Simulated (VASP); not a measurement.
# RuRh (P-6m2) in VASP: single point with LDA

Aim: the single point of RuRh with LDA.

Program: VASP 6.6.1. These are calculated values, not measurements. Logs are shortened: lines on timing, memory, paths and dates and some standing lists are left out, and cuts for length are marked.

## 1. The cell of the first run

It takes space group P-6m2 (No. 187, hexagonal). The conventional cell has a = 2.709 Å, b = 2.709 Å, c = 4.298 Å, α = 90.00°, β = 90.00°, γ = 120.00°. Ru (site symmetry -6m2) has 6 Rh at 2.66 Å and 6 Ru at 2.71 Å within 3.5 Å. Within 3.5 Å of Rh (site symmetry -6m2) lie 6 Ru at 2.66 Å and 6 Rh at 2.71 Å.

## 2. Single point, LDA

Input file INCAR:

```
SYSTEM = RuRh
PREC = Accurate
ENCUT = 500
EDIFF = 1E-6
ISMEAR = 0
SIGMA = 0.1
LREAL = .False.
LASPH = .True.
NELM = 120
ALGO = Normal
ISIF = 2
LWAVE = .False.
LCHARG = .False.
NBANDS = 22
GGA_COMPAT = .False.
```

Input file KPOINTS:

```
regular mesh
0
Gamma
  9 9 4
  0 0 0
```

Input file POSCAR:

```
RuRh
1.0
    2.7094150211      0.0000000000      0.0000000000
   -1.3547075106      2.3464222377      0.0000000000
    0.0000000000      0.0000000000      4.2983681000
Ru Rh
1 1
Direct
    0.0000000000      0.0000000000      0.5000000000
    0.6666666700      0.3333333300      0.0000000000
```

Potentials or basis: VASP PAW LDA potentials, release 64 (Ru_pv, Rh_pv).

Started as:

```sh
$ cat potpaw_LDA.64/Ru_pv/POTCAR potpaw_LDA.64/Rh_pv/POTCAR > POTCAR
$ mpirun -np 1 vasp_std > vasp.out
```

OUTCAR:

```text
SYSTEM = RuRh
   PREC = Accurate
   ENCUT = 500
   EDIFF = 1E-6
   ISMEAR = 0
   LREAL = .False.
   LASPH = .True.
   NELM = 120
   ISIF = 2

 ion  position               nearest neighbor table
   1  0.000  0.000  0.500-   2 2.66   2 2.66   2 2.66   2 2.66   2 2.66   2 2.66
   2  0.667  0.333  0.000-   1 2.66   1 2.66   1 2.66   1 2.66   1 2.66   1 2.66

  LATTYP: Found a hexagonal cell.
 ALAT       =     2.7094150211
 C/A-ratio  =     1.5864561415

  Lattice vectors:

 A1 = (   2.7094150211,   0.0000000000,   0.0000000000)
 A2 = (  -1.3547075106,   2.3464222377,   0.0000000000)
 A3 = (   0.0000000000,   0.0000000000,   4.2983681000)

Analysis of symmetry for initial positions (statically):
=====================================================================
 Subroutine PRICEL returns:
 Original cell was already a primitive cell.

 Routine SETGRP: Setting up the symmetry group for a
 hexagonal supercell.

 Subroutine GETGRP returns: Found 12 space group operations
 (whereof 12 operations were pure point group operations)
 out of a pool of 24 trial point group operations.

The static configuration has the point symmetry D_3h.

Analysis of symmetry for dynamics (positions and initial velocities):
=====================================================================
 Subroutine PRICEL returns:
 Original cell was already a primitive cell.

 Routine SETGRP: Setting up the symmetry group for a
 hexagonal supercell.

 Subroutine GETGRP returns: Found 12 space group operations
 (whereof 12 operations were pure point group operations)
 out of a pool of 24 trial point group operations.

The dynamic configuration has the point symmetry D_3h.

 Subroutine INISYM returns: Found 12 space group operations
 (whereof 12 operations are pure point group operations),
 and found     1 'primitive' translations

----------------------------------------------------------------------------------------

                                     Primitive cell

  volume of cell :      27.3266

  direct lattice vectors                    reciprocal lattice vectors
     2.709415021  0.000000000  0.000000000     0.369083360  0.213090377  0.000000000
    -1.354707511  2.346422238  0.000000000     0.000000000  0.426180755  0.000000000
     0.000000000  0.000000000  4.298368100     0.000000000  0.000000000  0.232646432

  length of vectors
     2.709415021  2.709415021  4.298368100     0.426180755  0.426180755  0.232646432

  position of ions in fractional coordinates (direct lattice)
     0.000000000  0.000000000  0.500000000
     0.666666670  0.333333330  0.000000000
[... 71 lines left out ...]
   ISPIN  =      1    spin polarized calculation?
   LNONCOLLINEAR =      F non collinear calculations
   LSORBIT =      F    spin-orbit coupling
   LASPH  =      T    aspherical Exc in radial PAW
   ENCUT  =  500.0 eV  36.75 Ry    6.06 a.u.   4.94  4.94  7.84*2*pi/ulx,y,z
   NELM   =    120;   NELMIN=  2; NELMDL= -5     # of ELM steps
   EDIFF  = 0.1E-05   stopping-criterion for ELM
   LREAL  =      F    real-space projection
   EDIFFG = 0.1E-04   stopping-criterion for IOM
   NSW    =      0    number of steps for IOM
   IBRION =     -1    ionic relax: 0-MD 1-quasi-New 2-CG
   NFREE  =      0    steps in history (QN), initial steepest desc. (CG)
   ISIF   =      2    stress and relaxation
   ISYM   =      2    0-nonsym 1-usesym 2-fastsym
   POTIM  = 0.5000    time-step for ionic-motion
   TEBEG  =    0.0;   TEEND  =   0.0 temperature during run
   PSTRESS=    0.0 pullay stress
   NELECT =      29.0000    total number of electrons
   NUPDOWN=      -1.0000    fix difference up-down
   EMIN   =  10.00;   EMAX   =-10.00  energy-range for DOS
   EFERMI =   0.00;   METHOD = LEGACY
   ISMEAR =     0;   SIGMA  =   0.10  broadening in eV -4-tet -1-fermi 0-gaus
   EFERMI_NEDOS =   21; number of points for ismear=-14 and -15
   IALGO  =     38    algorithm
   IMIX   =      4    mixing-type and parameters
     AMIX     =   0.40;   BMIX     =  1.00
     AMIX_MAG =   1.60;   BMIX_MAG =  1.00
  volume/ion in A,a.u.               =      13.66        92.20
  Fermi-wavevector in a.u.,A,eV,Ry     =   1.669856  3.155571 37.938752  2.788420
  Thomas-Fermi vector in A             =   2.755456
   LORBIT       =      0    0 simple, 1 ext, 2 COOP (PROOUT), +10 PAW based schemes
   GGA     = CA    functional components
   LHFCALC =     F    Hartree Fock is set to
   AEXX    =    0.0000 exact exchange contribution
   IVDW    =     0    specifies the selected vdW correction
   LEPSILON=     F    determine dielectric tensor
   LRPA    =     F    only Hartree local field effects (RPA)
 non-spin polarized calculation
 Gauss-broadening in eV      SIGMA  =   0.10
  energy-cutoff  :      500.00
  volume of cell :       27.33
 maximum number of plane-waves:       711
 NGX is ok and might be reduce to    20

 number of electron      28.9999997 magnetization

 Free energy of the ion-electron system (eV)
  ---------------------------------------------------
  ext. energy  EPLUGINS =         0.00000000
  ---------------------------------------------------
  free energy    TOTEN  =       -19.26106803 eV

  energy without entropy =      -19.24025114  energy(sigma->0) =      -19.25065959

 E-fermi :  12.3892     XC(G=0): -14.3670

 val. band max:       12.3855730428   @ k =   0.4444   0.0000   0.5000
 cond. band min:      12.3928412938   @ k =   0.4444   0.0000   0.2500
 fundamental gap:      0.0072682510
 Fermi energy:        12.3891964468

 k-point     1 :       0.0000    0.0000    0.0000
  band No.  band energies     occupation
      1     -34.4936      2.00000
      2     -34.0529      2.00000
      3     -34.0529      2.00000
      4     -30.5752      2.00000
      5     -30.1778      2.00000
      6     -30.1778      2.00000
[... 589 lines left out ...]
     21      24.4363      0.00000
     22      24.5134      0.00000

 [... further k-points ...]
[... 5 lines left out ...]
  --------------------------------------------------------------------------------------
  -------------------------------------------------------------------------------------
  Total       -2.0331355     -2.0331355     -1.3043095      0.0000000      0.0000000     -0.0000000
  in kB     -119.2042119   -119.2042120    -76.4726128      0.0000000      0.0000000     -0.0000000
  external PRESSURE =    -104.9603456 kB  Pullay stress =       0.0000000 kB

 VOLUME and BASIS-vectors are now :
 -----------------------------------------------------------------------------
  energy-cutoff  :      500.00
  volume of cell :       27.33
      direct lattice vectors                 reciprocal lattice vectors
     2.709415021  0.000000000  0.000000000     0.369083360  0.213090377  0.000000000
    -1.354707511  2.346422238  0.000000000     0.000000000  0.426180755  0.000000000
     0.000000000  0.000000000  4.298368100     0.000000000  0.000000000  0.232646432

 POSITION                                       TOTAL-FORCE (eV/Angst)
 -----------------------------------------------------------------------------------
      0.00000      0.00000      2.14918        -0.000000      0.000000      0.000000
      1.35471      0.78214      0.00000         0.000000     -0.000000      0.000000
 -----------------------------------------------------------------------------------
    total drift:                               -0.000014      0.000008     -0.000000

  FREE ENERGIE OF THE ION-ELECTRON SYSTEM (eV)
  ---------------------------------------------------
  free  energy   TOTEN  =       -19.2610680347 eV

  energy  without entropy=      -19.2402511387  energy(sigma->0) =      -19.25065959
```

OSZICAR:

```text
N       E                     dE             d eps       ncg     rms          rms(c)
DAV:   1     0.297870623709E+03    0.29787E+03   -0.17348E+04  1584   0.142E+03
DAV:   2    -0.143212583955E+02   -0.31219E+03   -0.30170E+03  1638   0.445E+02
DAV:   3    -0.205595113546E+02   -0.62383E+01   -0.62039E+01  1902   0.714E+01
DAV:   4    -0.206018069988E+02   -0.42296E-01   -0.42224E-01  1880   0.590E+00
DAV:   5    -0.206023344273E+02   -0.52743E-03   -0.52654E-03  1758   0.662E-01    0.168E+01
DAV:   6    -0.193329830256E+02    0.12694E+01   -0.29314E+00  1782   0.168E+01    0.470E+00
DAV:   7    -0.192732194036E+02    0.59764E-01   -0.13062E-01  1812   0.282E+00    0.180E+00
DAV:   8    -0.192739854552E+02   -0.76605E-03   -0.75812E-02  1794   0.197E+00    0.157E+00
DAV:   9    -0.192618200195E+02    0.12165E-01   -0.48523E-02  1770   0.189E+00    0.321E-01
DAV:  10    -0.192610561515E+02    0.76387E-03   -0.11945E-03  1872   0.399E-01    0.452E-02
DAV:  11    -0.192610680415E+02   -0.11890E-04   -0.28286E-05  1866   0.440E-02    0.154E-02
DAV:  12    -0.192610680347E+02    0.67193E-08   -0.70029E-06  1710   0.262E-02
   1 F= -.19261068E+02 E0= -.19250660E+02  d E =-.208169E-01
```

Run time: 13 s. Hardware: 1 thread of Intel Xeon 8481C, shared host; peak memory 0.14 GiB.

What came out:

* Free energy: -19.2611 eV
* Pressure: -10.5 GPa
* Band gap on the k mesh: zero (an odd number of electrons rules out a gap without spin polarisation)

Stress tensor (GPa, compression positive):
```
-11.92   0.00   0.00
  0.00 -11.92   0.00
  0.00   0.00  -7.65
```

Levels at points of the mesh, in eV from the Fermi level:
| k point | band 11 | band 12 | band 13 | band 14 | band 15 | band 16 | band 17 | band 18 |
| --- | --- | --- | --- | --- | --- | --- | --- | --- |
| (0.00, 0.00, 0.00) | -2.88 | -2.24 | -2.24 | -1.95 | -1.95 | 0.60 | 0.60 | 0.92 |
| (0.00, 0.00, 0.50) | -3.31 | -3.01 | -3.01 | -2.91 | -0.38 | -0.38 | 0.25 | 0.25 |

Caveat: the k points lie up to 0.37 Å⁻¹ apart, too coarse for converged energies and pressures of a metal; an empty level that is flat over the whole mesh can mark a ghost state of the potentials, or a narrow d or f band.
